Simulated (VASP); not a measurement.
# Be2ZnSO3 (R32) in VASP: single point with PBE

Aim: the single point of Be2ZnSO3 with PBE.

Everything below comes from runs of VASP 6.6.1. Logs are shortened: lines on timing, memory, paths and dates and some standing lists are left out, and cuts for length are marked.

## Step 1: The cell of the first run

Symmetry: R32, No. 155, trigonal system. The conventional cell has a = 5.002 Å, b = 5.002 Å, c = 14.868 Å, α = 90.00°, β = 90.00°, γ = 120.00°. Be (site symmetry 3) has 3 O at 1.57 Å within 2.1 Å. Zn (site symmetry 32) has 3 O at 1.90 Å within 2.5 Å. Within 3.1 Å of S (site symmetry 32) lie 2 Be at 2.35 Å and 6 O at 2.93 Å. Within 2.1 Å of O (site symmetry 2) lie 2 Be at 1.57 Å and 1 Zn at 1.90 Å.

The cell was generated, and may not be a known phase.

## Step 2: Single point, PBE

INCAR reads:

```
SYSTEM = Be2ZnSO3
  ALGO = Normal
  EDIFF = 1E-6
  ENCUT = 600
  GGA = PE
  GGA_COMPAT = .False.
  ISIF = 2
  ISMEAR = 0
  LASPH = .True.
  LCHARG = .False.
  LREAL = .False.
  LWAVE = .False.
  NBANDS = 29
  NELM = 120
  PREC = Accurate
  SIGMA = 0.2
```

KPOINTS reads:

```
k-points
0
Gamma
  4 4 4
  0 0 0
```

POSCAR reads:

```
Be2ZnSO3
1.0
    2.5008057352      1.4438408644      4.9559872438
   -2.5008057352      1.4438408644      4.9559872438
    0.0000000000     -2.8876817288      4.9559872438
Be Zn S O
2 1 1 3
Direct
    0.6578488121      0.6578488121      0.6578488121
    0.3421511879      0.3421511879      0.3421511879
    0.0000000000      0.0000000000      0.0000000000
    0.5000000000      0.5000000000      0.5000000000
    0.6205117810      0.3794882190      0.0000000000
    0.0000000000      0.6205117810      0.3794882190
    0.3794882190      0.0000000000      0.6205117810
```

Potentials or basis: VASP PAW PBE potentials, release 64 (Be, Zn, S, O).

Started as:

```console
$ cat potpaw_PBE.64/Be/POTCAR potpaw_PBE.64/Zn/POTCAR potpaw_PBE.64/S/POTCAR potpaw_PBE.64/O/POTCAR > POTCAR
$ mpirun -np 1 vasp_std > vasp.out
```

OUTCAR:

```text
SYSTEM = Be2ZnSO3
   EDIFF = 1E-6
   ENCUT = 600
   GGA = PE
   ISIF = 2
   ISMEAR = 0
   LASPH = .True.
   LREAL = .False.
   NELM = 120
   PREC = Accurate

 ion  position               nearest neighbor table
   1  0.658  0.658  0.658-   5 1.57   6 1.57   7 1.57   4 2.35
   2  0.342  0.342  0.342-   5 1.57   7 1.57   6 1.57   4 2.35
   3  0.000  0.000  0.000-   6 1.90   7 1.90   5 1.90
   4  0.500  0.500  0.500-   1 2.35   2 2.35
   5  0.621  0.379  0.000-   1 1.57   2 1.57   3 1.90
   6  0.000  0.621  0.379-   1 1.57   2 1.57   3 1.90
   7  0.379  0.000  0.621-   2 1.57   1 1.57   3 1.90

  LATTYP: Found a trigonal (rhomboedric) cell.
 ALAT       =     5.7358970813
 COS(alpha) =     0.6198218014

  Lattice vectors:

 A1 = (   2.5008057352,   1.4438408644,   4.9559872438)
 A2 = (  -2.5008057352,   1.4438408644,   4.9559872438)
 A3 = (   0.0000000000,  -2.8876817288,   4.9559872438)

Analysis of symmetry for initial positions (statically):
=====================================================================
 Subroutine PRICEL returns:
 Original cell was already a primitive cell.

 Routine SETGRP: Setting up the symmetry group for a
 trigonal (rhombohedral) supercell.

 Subroutine GETGRP returns: Found  6 space group operations
 (whereof  6 operations were pure point group operations)
 out of a pool of 12 trial point group operations.

The static configuration has the point symmetry D_3 .

Analysis of symmetry for dynamics (positions and initial velocities):
=====================================================================
 Subroutine PRICEL returns:
 Original cell was already a primitive cell.

 Routine SETGRP: Setting up the symmetry group for a
 trigonal (rhombohedral) supercell.

 Subroutine GETGRP returns: Found  6 space group operations
 (whereof  6 operations were pure point group operations)
 out of a pool of 12 trial point group operations.

The dynamic configuration has the point symmetry D_3 .

 Subroutine INISYM returns: Found  6 space group operations
 (whereof  6 operations are pure point group operations),
 and found     1 'primitive' translations

----------------------------------------------------------------------------------------

                                     Primitive cell

  volume of cell :     107.3694

  direct lattice vectors                    reciprocal lattice vectors
     2.500805735  1.443840864  4.955987244     0.199935562  0.115432851  0.067258715
    -2.500805735  1.443840864  4.955987244    -0.199935562  0.115432851  0.067258715
     0.000000000 -2.887681729  4.955987244     0.000000000 -0.230865701  0.067258715

  length of vectors
     5.735897081  5.735897081  5.735897081     0.240463525  0.240463525  0.240463525

  position of ions in fractional coordinates (direct lattice)
     0.657848812  0.657848812  0.657848812
     0.342151188  0.342151188  0.342151188
     0.000000000  0.000000000  0.000000000
     0.500000000  0.500000000  0.500000000
     0.620511781  0.379488219  0.000000000
     0.000000000  0.620511781  0.379488219
     0.379488219  0.000000000  0.620511781

  ion indices of the primitive-cell ions
   primitive index   ion index
                 1           1
                 2           2
                 3           3
                 4           4
                 5           5
                 6           6
                 7           7

----------------------------------------------------------------------------------------

 KPOINTS: k-points

Automatic generation of k-mesh.
 Grid dimensions read from file:
 generate k-points for:    4    4    4

 Generating k-lattice:

  Cartesian coordinates                     Fractional coordinates (reciprocal lattice)
     0.049983890  0.028858213  0.016814679     0.250000000  0.000000000  0.000000000
    -0.049983890  0.028858213  0.016814679     0.000000000  0.250000000  0.000000000
     0.000000000 -0.057716425  0.016814679     0.000000000  0.000000000  0.250000000

  Length of vectors
     0.060115881  0.060115881  0.060115881

  Shift w.r.t. Gamma in fractional coordinates (k-lattice)
     0.000000000  0.000000000  0.000000000

 Subroutine IBZKPT returns following result:
 ===========================================

 Found     13 irreducible k-points:

 Following reciprocal coordinates:
            Coordinates               Weight
  0.000000  0.000000  0.000000      1.000000
  0.250000  0.000000 -0.000000      6.000000
  0.500000  0.000000 -0.000000      3.000000
  0.250000  0.250000 -0.000000      6.000000
  0.500000  0.250000 -0.000000     12.000000
 -0.250000  0.250000  0.000000      6.000000
  0.500000  0.500000 -0.000000      3.000000
  0.250000  0.250000  0.250000      2.000000
  0.500000  0.250000  0.250000      6.000000
 -0.250000  0.250000  0.250000      6.000000
  0.500000  0.500000  0.250000      6.000000
 -0.250000  0.500000  0.250000      6.000000
  0.500000  0.500000  0.500000      1.000000
   k-points           NKPTS =     13   k-points in BZ     NKDIM =     13   number of bands    NBANDS=     29
   number of dos      NEDOS =    301   number of ions     NIONS =      7
   total plane-waves  NPLWV = 110592
   dimension x,y,z NGX =    48 NGY =   48 NGZ =   48
   dimension x,y,z NGXF=    96 NGYF=   96 NGZF=   96
   ions per type =               2   1   1   3
   NGX,Y,Z   is equivalent  to a cutoff of  13.91, 13.91, 13.91 a.u.
   NGXF,Y,Z  is equivalent  to a cutoff of  27.82, 27.82, 27.82 a.u.
 SYSTEM =  Be2ZnSO3
   PREC   = accura    normal or accurate (medium, high low for compatibility)
   ISTART =      0    job   : 0-new  1-cont  2-samecut
   ICHARG =      2    charge: 1-file 2-atom 10-const
   ISPIN  =      1    spin polarized calculation?
   LNONCOLLINEAR =      F non collinear calculations
   LSORBIT =      F    spin-orbit coupling
   LASPH  =      T    aspherical Exc in radial PAW
   ENCUT  =  600.0 eV  44.10 Ry    6.64 a.u.  11.46 11.46 11.46*2*pi/ulx,y,z
   NELM   =    120;   NELMIN=  2; NELMDL= -5     # of ELM steps
   EDIFF  = 0.1E-05   stopping-criterion for ELM
   LREAL  =      F    real-space projection
   EDIFFG = 0.1E-04   stopping-criterion for IOM
   NSW    =      0    number of steps for IOM
   IBRION =     -1    ionic relax: 0-MD 1-quasi-New 2-CG
   NFREE  =      0    steps in history (QN), initial steepest desc. (CG)
   ISIF   =      2    stress and relaxation
   ISYM   =      2    0-nonsym 1-usesym 2-fastsym
   POTIM  = 0.5000    time-step for ionic-motion
   TEBEG  =    0.0;   TEEND  =   0.0 temperature during run
   PSTRESS=    0.0 pullay stress
   NELECT =      40.0000    total number of electrons
   NUPDOWN=      -1.0000    fix difference up-down
   EMIN   =  10.00;   EMAX   =-10.00  energy-range for DOS
   EFERMI =   0.00;   METHOD = LEGACY
   ISMEAR =     0;   SIGMA  =   0.20  broadening in eV -4-tet -1-fermi 0-gaus
   EFERMI_NEDOS =   21; number of points for ismear=-14 and -15
   IALGO  =     38    algorithm
   IMIX   =      4    mixing-type and parameters
     AMIX     =   0.40;   BMIX     =  1.00
     AMIX_MAG =   1.60;   BMIX_MAG =  1.00
  volume/ion in A,a.u.               =      15.34       103.51
  Fermi-wavevector in a.u.,A,eV,Ry     =   1.177971  2.226042 18.879657  1.387616
  Thomas-Fermi vector in A             =   2.314308
   LORBIT       =      0    0 simple, 1 ext, 2 COOP (PROOUT), +10 PAW based schemes
   GGA     = PE    functional components
   LHFCALC =     F    Hartree Fock is set to
   AEXX    =    0.0000 exact exchange contribution
   IVDW    =     0    specifies the selected vdW correction
   LEPSILON=     F    determine dielectric tensor
   LRPA    =     F    only Hartree local field effects (RPA)
 non-spin polarized calculation
 Gauss-broadening in eV      SIGMA  =   0.20
  energy-cutoff  :      600.00
  volume of cell :      107.37
 maximum number of plane-waves:      3610
 NGX is ok and might be reduce to    48

 number of electron      40.0000003 magnetization

 Free energy of the ion-electron system (eV)
  ---------------------------------------------------
  ext. energy  EPLUGINS =         0.00000000
  ---------------------------------------------------
  free energy    TOTEN  =       -37.63898209 eV

  energy without entropy =      -37.55095738  energy(sigma->0) =      -37.59496974

 E-fermi :   0.2101     XC(G=0):  -8.4323

 val. band max:        0.2083760308   @ k =   0.2500   0.2500  -0.0000
 cond. band min:       0.2777034868   @ k =  -0.2500   0.2500   0.2500
 fundamental gap:      0.0693274560
 Fermi energy:         0.2100920272

 k-point     1 :       0.0000    0.0000    0.0000
  band No.  band energies     occupation
      1     -18.2361      2.00000
      2     -17.3400      2.00000
      3     -17.3400      2.00000
      4     -10.7222      2.00000
      5      -5.4146      2.00000
      6      -5.3862      2.00000
[... 21 lines left out ...]
     28      10.3377      0.00000
     29      10.3384      0.00000

 k-point     2 :       0.2500    0.0000   -0.0000
  band No.  band energies     occupation
      1     -18.1010      2.00000
      2     -17.4508      2.00000
      3     -17.3819      2.00000
      4     -10.7474      2.00000
      5      -6.0644      2.00000
      6      -5.8573      2.00000
[... 21 lines left out ...]
     28      10.1086      0.00000
     29      10.9140      0.00000

 k-point     3 :       0.5000    0.0000   -0.0000
  band No.  band energies     occupation
      1     -17.8321      2.00000
      2     -17.7006      2.00000
      3     -17.4196      2.00000
      4     -10.7715      2.00000
      5      -6.3511      2.00000
      6      -6.0391      2.00000
[... 286 lines left out ...]
      5      -6.2157      2.00000
      6      -5.9969      2.00000
[... 21 lines left out ...]
     28       9.9790      0.00000
     29      11.0414      0.00000

 k-point    13 :       0.5000    0.5000    0.5000
  band No.  band energies     occupation
      1     -18.2165      2.00000
      2     -17.3415      2.00000
      3     -17.3415      2.00000
      4     -10.9748      2.00000
      5      -5.4182      2.00000
      6      -5.3761      2.00000
[... 21 lines left out ...]
     28      10.5432      0.00000
     29      10.7560      0.00000

------------------------ aborting loop because EDIFF is reached ----------------------------------------

  FORCE on cell =-STRESS in cart. coord.  units (eV):
  Direction    XX          YY          ZZ          XY          YZ          ZX
  --------------------------------------------------------------------------------------
  -------------------------------------------------------------------------------------
  Total        0.1714528      0.1714528     -0.2102705      0.0000000     -0.0000000      0.0000000
  in kB        2.5584350      2.5584350     -3.1376770      0.0000000     -0.0000000      0.0000000
  external PRESSURE =       0.6597310 kB  Pullay stress =       0.0000000 kB

 VOLUME and BASIS-vectors are now :
 -----------------------------------------------------------------------------
  energy-cutoff  :      600.00
  volume of cell :      107.37
      direct lattice vectors                 reciprocal lattice vectors
     2.500805735  1.443840864  4.955987244     0.199935562  0.115432851  0.067258715
    -2.500805735  1.443840864  4.955987244    -0.199935562  0.115432851  0.067258715
     0.000000000 -2.887681729  4.955987244     0.000000000 -0.230865701  0.067258715

 POSITION                                       TOTAL-FORCE (eV/Angst)
 -----------------------------------------------------------------------------------
      0.00000      0.00000      9.78087         0.000000     -0.000000     -0.011790
      0.00000      0.00000      5.08709         0.000000     -0.000000      0.011790
      0.00000      0.00000      0.00000         0.000000     -0.000000     -0.000000
      0.00000      0.00000      7.43398         0.000000     -0.000000     -0.000000
      0.60275      1.44384      4.95599        -0.087801     -0.000000      0.000000
     -1.55178     -0.19992      4.95599         0.043900     -0.076038     -0.000000
      0.94903     -1.24392      4.95599         0.043900      0.076038     -0.000000
 -----------------------------------------------------------------------------------
    total drift:                               -0.000000      0.000000     -0.000000

  FREE ENERGIE OF THE ION-ELECTRON SYSTEM (eV)
  ---------------------------------------------------
  free  energy   TOTEN  =       -37.6389820909 eV

  energy  without entropy=      -37.5509573792  energy(sigma->0) =      -37.59496974
```

Wall time 86 s (1 thread of Intel Xeon 8481C, shared host); peak memory 0.34 GiB.

Results:

- Free energy: -37.6390 eV
- Pressure: 0.1 GPa
- Largest force: 0.088 eV/Å
- Band gap on the k mesh: zero (bands 20 and 21 overlap by 0.44 eV)

Forces on the atoms (eV/Å):
```
Be   0.000  0.000 -0.012
Be   0.000  0.000  0.012
Zn   0.000  0.000  0.000
S    0.000  0.000  0.000
O   -0.088  0.000  0.000
O    0.044 -0.076  0.000
O    0.044  0.076  0.000
```

Stress tensor (GPa, compression positive):
```
 0.26  0.00  0.00
 0.00  0.26  0.00
 0.00  0.00 -0.31
```

Levels at points of the mesh, in eV from the Fermi level:
| k point | band 16 | band 17 | band 18 | band 19 | band 20 | band 21 | band 22 | band 23 | band 24 | band 25 |
| --- | --- | --- | --- | --- | --- | --- | --- | --- | --- | --- |
| (0.00, 0.00, 0.00) | -2.08 | -1.52 | -1.52 | 0.16 | 0.16 | 0.47 | 3.34 | 6.26 | 6.99 | 9.08 |
| (0.50, 0.00, 0.00) | -2.43 | -2.16 | -1.81 | -0.83 | 0.12 | 0.34 | 5.33 | 5.42 | 7.31 | 7.79 |
| (0.50, 0.50, 0.00) | -2.34 | -2.02 | -1.84 | -0.98 | -0.47 | 0.22 | 5.07 | 6.35 | 7.79 | 7.86 |
| (0.50, 0.50, 0.50) | -1.84 | -1.84 | -1.46 | -1.46 | -0.29 | -0.29 | 4.45 | 5.05 | 8.34 | 9.05 |

Caveat: the k points lie up to 0.38 Å⁻¹ apart; semilocal functionals underestimate gaps, and a narrow one can read as zero.

The gap in the log of VASP goes by the Fermi energy; the results here count the filled bands.